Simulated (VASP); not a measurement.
# Ga in VASP: single point with PBEsol

Aim: the single point of Ga with PBEsol.

Program: VASP 6.6.1. These are calculated values, not measurements. Logs are shortened: lines on timing, memory, paths and dates and some standing lists are left out, and cuts for length are marked.

## Step 1: The cell of the first run

The cell holds a slab with vacuum, 10 atoms: a = 4.407 Å, b = 4.490 Å, c = 23.430 Å, α = 90.00°, β = 90.00°, γ = 90.00°.

## Step 2: Single point, PBEsol

File INCAR:

```
SYSTEM = Ga
PREC = Accurate
ENCUT = 520
EDIFF = 1E-7
ISMEAR = 0
SIGMA = 0.1
LREAL = .False.
LASPH = .True.
NELM = 100
ALGO = Normal
ISIF = 2
LWAVE = .False.
LCHARG = .True.
LDIPOL = .True.
IDIPOL = 3
DIPOL = 0.5 0.5 0.500
GGA = PS
LELF = .True.
LVHAR = .True.
LVACPOTAV = .True.
NBANDS = 76
```

File KPOINTS:

```
Automatic mesh
0
Gamma
  8 8 1
  0 0 0
```

File POSCAR:

```
Ga
1.0
    4.4074112312      0.0000000000      0.0000000000
    0.0000000000      4.4897756759      0.0000000000
    0.0000000000      0.0000000000     23.4303328873
Ga
10
Direct
    0.8815121533      0.8851447356      0.3250542358
    1.0483633150      0.3832474548      0.3530329465
    0.5021866254      0.6159112920      0.3992742109
    0.7394002978      0.1125082390      0.4353216303
    0.2082508263      0.9199383198      0.4831466945
    0.4772950652      0.4199386900      0.5168533678
    0.9461452783      0.6125095058      0.5646785926
    0.1833562678      0.1159121575      0.6007256993
    0.6371794133      0.8832480819      0.6469670107
    0.8040312712      0.3851455635      0.6749456115
```

Potentials or basis: VASP PAW PBE potentials, release 64 (Ga_d).

Started as:

```bash
> cat potpaw_PBE.64/Ga_d/POTCAR > POTCAR
> mpirun -np 1 vasp_std > vasp.out
```

OUTCAR:

```text
SYSTEM = Ga
   PREC = Accurate
   ENCUT = 520
   EDIFF = 1E-7
   ISMEAR = 0
   LREAL = .False.
   LASPH = .True.
   NELM = 100
   ISIF = 2
   GGA = PS

 ion  position               nearest neighbor table
   1  0.882  0.885  0.325-   2 2.44   2 2.46   3 2.70   4 2.85
   2  0.048  0.383  0.353-   1 2.44   1 2.46   3 2.50   4 2.66   3 2.84
   3  0.502  0.616  0.399-   2 2.50   4 2.60   4 2.63   1 2.70   5 2.72   2 2.84   6 2.89
   4  0.739  0.113  0.435-   5 2.50   3 2.60   6 2.62   3 2.63   2 2.66   5 2.74   1 2.85
   5  0.208  0.920  0.483-   4 2.50   7 2.62   6 2.66   6 2.66   3 2.72   4 2.74   8 2.89
   6  0.477  0.420  0.517-   7 2.50   4 2.62   5 2.66   5 2.66   8 2.72   7 2.74   3 2.89
   7  0.946  0.613  0.565-   6 2.50   8 2.60   5 2.62   8 2.63   9 2.66   6 2.74  10 2.85
   8  0.183  0.116  0.601-   9 2.50   7 2.60   7 2.63  10 2.70   6 2.72   9 2.84   5 2.89
   9  0.637  0.883  0.647-  10 2.44  10 2.46   8 2.50   7 2.66   8 2.84
  10  0.804  0.385  0.675-   9 2.44   9 2.46   8 2.70   7 2.85

  LATTYP: Found a simple orthorhombic cell.
 ALAT       =     4.4074112312
 B/A-ratio  =     1.0186877149
 C/A-ratio  =     5.3161213370

  Lattice vectors:

 A1 = (   4.4074112312,   0.0000000000,   0.0000000000)
 A2 = (   0.0000000000,   4.4897756759,   0.0000000000)
 A3 = (   0.0000000000,   0.0000000000,  23.4303328873)

Analysis of symmetry for initial positions (statically):
=====================================================================
 Subroutine PRICEL returns:
 Original cell was already a primitive cell.

 Routine SETGRP: Setting up the symmetry group for a
 simple orthorhombic supercell.

 Subroutine GETGRP returns: Found  2 space group operations
 (whereof  1 operations were pure point group operations)
 out of a pool of  8 trial point group operations.

The static configuration has the point symmetry C_1 .
 The point group associated with its full space group is C_2 .

Analysis of symmetry for dynamics (positions and initial velocities):
=====================================================================
 Subroutine PRICEL returns:
 Original cell was already a primitive cell.

 Routine SETGRP: Setting up the symmetry group for a
 simple orthorhombic supercell.

 Subroutine GETGRP returns: Found  2 space group operations
 (whereof  1 operations were pure point group operations)
 out of a pool of  8 trial point group operations.

The dynamic configuration has the point symmetry C_1 .
 The point group associated with its full space group is C_2 .

 Subroutine INISYM returns: Found  2 space group operations
 (whereof  1 operations are pure point group operations),
 and found     1 'primitive' translations

----------------------------------------------------------------------------------------

                                     Primitive cell

  volume of cell :     463.6462

  direct lattice vectors                    reciprocal lattice vectors
     4.407411231  0.000000000  0.000000000     0.226890559  0.000000000  0.000000000
     0.000000000  4.489775676  0.000000000     0.000000000  0.222728277  0.000000000
     0.000000000  0.000000000 23.430332887     0.000000000  0.000000000  0.042679718

  length of vectors
     4.407411231  4.489775676 23.430332887     0.226890559  0.222728277  0.042679718

  position of ions in fractional coordinates (direct lattice)
     0.881512153  0.885144736  0.325054236
     0.048363315  0.383247455  0.353032947
     0.502186625  0.615911292  0.399274211
     0.739400298  0.112508239  0.435321630
     0.208250826  0.919938320  0.483146695
     0.477295065  0.419938690  0.516853368
     0.946145278  0.612509506  0.564678593
     0.183356268  0.115912157  0.600725699
     0.637179413  0.883248082  0.646967011
     0.804031271  0.385145563  0.674945612

  ion indices of the primitive-cell ions
   primitive index   ion index
                 1           1
                 2           2
                 3           3
                 4           4
                 5           5
                 6           6
                 7           7
                 8           8
                 9           9
                10          10

----------------------------------------------------------------------------------------

 KPOINTS: Automatic mesh

Automatic generation of k-mesh.
 Grid dimensions read from file:
 generate k-points for:    8    8    1

 Generating k-lattice:

  Cartesian coordinates                     Fractional coordinates (reciprocal lattice)
     0.028361320  0.000000000  0.000000000     0.125000000  0.000000000  0.000000000
     0.000000000  0.027841035  0.000000000     0.000000000  0.125000000  0.000000000
     0.000000000  0.000000000  0.042679718     0.000000000  0.000000000  1.000000000

  Length of vectors
     0.028361320  0.027841035  0.042679718

  Shift w.r.t. Gamma in fractional coordinates (k-lattice)
     0.000000000  0.000000000  0.000000000

 Subroutine IBZKPT returns following result:
 ===========================================

 Found     25 irreducible k-points:

 Following reciprocal coordinates:
            Coordinates               Weight
  0.000000  0.000000  0.000000      1.000000
  0.125000  0.000000  0.000000      2.000000
  0.250000  0.000000  0.000000      2.000000
  0.375000  0.000000  0.000000      2.000000
  0.500000  0.000000  0.000000      1.000000
  0.000000  0.125000  0.000000      2.000000
[... 16 lines left out ...]
  0.250000  0.500000  0.000000      2.000000
  0.375000  0.500000  0.000000      2.000000
   k-points           NKPTS =     25   k-points in BZ     NKDIM =     25   number of bands    NBANDS=     76
   number of dos      NEDOS =    301   number of ions     NIONS =     10
   total plane-waves  NPLWV = 233280
   dimension x,y,z NGX =    36 NGY =   36 NGZ =  180
   dimension x,y,z NGXF=    72 NGYF=   72 NGZF=  360
   ions per type =              10
   NGX,Y,Z   is equivalent  to a cutoff of  13.58, 13.33, 12.77 a.u.
   NGXF,Y,Z  is equivalent  to a cutoff of  27.16, 26.66, 25.54 a.u.
 SYSTEM =  Ga
   PREC   = accura    normal or accurate (medium, high low for compatibility)
   ISTART =      0    job   : 0-new  1-cont  2-samecut
   ICHARG =      2    charge: 1-file 2-atom 10-const
   ISPIN  =      1    spin polarized calculation?
   LNONCOLLINEAR =      F non collinear calculations
   LSORBIT =      F    spin-orbit coupling
   LASPH  =      T    aspherical Exc in radial PAW
   ENCUT  =  520.0 eV  38.22 Ry    6.18 a.u.   8.19  8.35 43.56*2*pi/ulx,y,z
   NELM   =    100;   NELMIN=  2; NELMDL= -5     # of ELM steps
   EDIFF  = 0.1E-06   stopping-criterion for ELM
   LREAL  =      F    real-space projection
   EDIFFG = 0.1E-05   stopping-criterion for IOM
   NSW    =      0    number of steps for IOM
   IBRION =     -1    ionic relax: 0-MD 1-quasi-New 2-CG
   NFREE  =      0    steps in history (QN), initial steepest desc. (CG)
   ISIF   =      2    stress and relaxation
   ISYM   =      2    0-nonsym 1-usesym 2-fastsym
   POTIM  = 0.5000    time-step for ionic-motion
   TEBEG  =    0.0;   TEEND  =   0.0 temperature during run
   PSTRESS=    0.0 pullay stress
   NELECT =     130.0000    total number of electrons
   NUPDOWN=      -1.0000    fix difference up-down
   EMIN   =  10.00;   EMAX   =-10.00  energy-range for DOS
   EFERMI =   0.00;   METHOD = LEGACY
   ISMEAR =     0;   SIGMA  =   0.10  broadening in eV -4-tet -1-fermi 0-gaus
   EFERMI_NEDOS =   21; number of points for ismear=-14 and -15
   IALGO  =     38    algorithm
   IMIX   =      4    mixing-type and parameters
     AMIX     =   0.40;   BMIX     =  1.00
     AMIX_MAG =   1.60;   BMIX_MAG =  1.00
  volume/ion in A,a.u.               =      46.36       312.88
  Fermi-wavevector in a.u.,A,eV,Ry     =   1.071504  2.024849 15.621127  1.148120
  Thomas-Fermi vector in A             =   2.207246
   LORBIT       =      0    0 simple, 1 ext, 2 COOP (PROOUT), +10 PAW based schemes
   GGA     = PS    functional components
   LHFCALC =     F    Hartree Fock is set to
   AEXX    =    0.0000 exact exchange contribution
   IVDW    =     0    specifies the selected vdW correction
   LEPSILON=     F    determine dielectric tensor
   LRPA    =     F    only Hartree local field effects (RPA)
 non-spin polarized calculation
 Gauss-broadening in eV      SIGMA  =   0.10
  energy-cutoff  :      520.00
  volume of cell :      463.65
 maximum number of plane-waves:     12537
 NGX is ok and might be reduce to    36

 dipolmoment           0.000000      0.000000      0.000000 electrons x Angstroem

 number of electron     129.9999976 magnetization

 dipolmoment           0.000000      0.000000     -0.000004 electrons x Angstroem

 Free energy of the ion-electron system (eV)
  ---------------------------------------------------
  ext. energy  EPLUGINS =         0.00000000
  ---------------------------------------------------
  free energy    TOTEN  =       -31.35816864 eV

  energy without entropy =      -31.33825385  energy(sigma->0) =      -31.34821125

 E-fermi :  -0.2473     XC(G=0):  -5.2109

 val. band max:       -0.2511950200   @ k =   0.1250   0.2500   0.0000
 cond. band min:      -0.2324663615   @ k =   0.0000   0.1250   0.0000
 fundamental gap:      0.0187286585
 Fermi energy:        -0.2473188500

 k-point     1 :       0.0000    0.0000    0.0000
  band No.  band energies     occupation
      1     -15.4369      2.00000
      2     -15.4352      2.00000
      3     -15.4298      2.00000
      4     -15.4219      2.00000
      5     -15.3997      2.00000
      6     -15.3946      2.00000
[... 68 lines left out ...]
     75       3.6904      0.00000
     76       3.7483      0.00000
[... 1815 lines left out ...]
     75       5.2270      0.00000
     76       5.2270      0.00000

 [... further k-points ...]

------------------------ aborting loop because EDIFF is reached ----------------------------------------

  FORCE on cell =-STRESS in cart. coord.  units (eV):
  Direction    XX          YY          ZZ          XY          YZ          ZX
  --------------------------------------------------------------------------------------
  -------------------------------------------------------------------------------------
  Total       -1.9368237      2.0249289      0.0192962      0.0000000      0.0000000     -0.0304151
  in kB       -6.6928948      6.9973514      0.0666801      0.0000000      0.0000000     -0.1051024
  external PRESSURE =       0.1237123 kB  Pullay stress =       0.0000000 kB

 VOLUME and BASIS-vectors are now :
 -----------------------------------------------------------------------------
  energy-cutoff  :      520.00
  volume of cell :      463.65
      direct lattice vectors                 reciprocal lattice vectors
     4.407411231  0.000000000  0.000000000     0.226890559  0.000000000  0.000000000
     0.000000000  4.489775676  0.000000000     0.000000000  0.222728277  0.000000000
     0.000000000  0.000000000 23.430332887     0.000000000  0.000000000  0.042679718

 POSITION                                       TOTAL-FORCE (eV/Angst)
 -----------------------------------------------------------------------------------
      3.88519      3.97410      7.61613         0.000898     -0.002375     -0.003849
      0.21316      1.72070      8.27168         0.005380      0.002011     -0.000912
      2.21334      2.76530      9.35513         0.000006     -0.004917     -0.004023
      3.25884      0.50514     10.19973        -0.001926      0.005086      0.000503
      0.91785      4.13032     11.32029        -0.006810      0.000196      0.002951
      2.10364      1.88543     12.11005         0.006810      0.000196     -0.002951
      4.17005      2.75003     13.23061         0.001926      0.005086     -0.000503
      0.80813      0.52042     14.07520        -0.000006     -0.004917      0.004023
      2.80831      3.96559     15.15865        -0.005380      0.002011      0.000912
      3.54370      1.72922     15.81420        -0.000898     -0.002375      0.003849
 -----------------------------------------------------------------------------------
    total drift:                               -0.004338      0.001867     -0.001237

  FREE ENERGIE OF THE ION-ELECTRON SYSTEM (eV)
  ---------------------------------------------------
  free  energy   TOTEN  =       -31.3581686432 eV

  energy  without entropy=      -31.3382538471  energy(sigma->0) =      -31.34821125

 vacuum level on the upper side and lower side of the slab         3.829         3.829
```

Run time: 17 min. Hardware: 1 thread of Intel Xeon 6975P-C (Granite Rapids), shared host; peak memory 0.84 GiB.

What came out:

```yaml
Free_energy: -31.3582 eV
Largest_force: 0.007 eV/Å
Band_gap_on_the_k_mesh: zero (bands 65 and 66 overlap by 1.11 eV)
```

Forces in eV/Å, atoms in the order of the input:
```
Ga   0.001 -0.002 -0.004
Ga   0.005  0.002 -0.001
Ga   0.000 -0.005 -0.004
Ga  -0.002  0.005  0.001
Ga  -0.007  0.000  0.003
Ga   0.007  0.000 -0.003
Ga   0.002  0.005 -0.001
Ga   0.000 -0.005  0.004
Ga  -0.005  0.002  0.001
Ga  -0.001 -0.002  0.004
```

Caveat: the PAW data sets were made with another functional, which shifts forces and pressure a little.
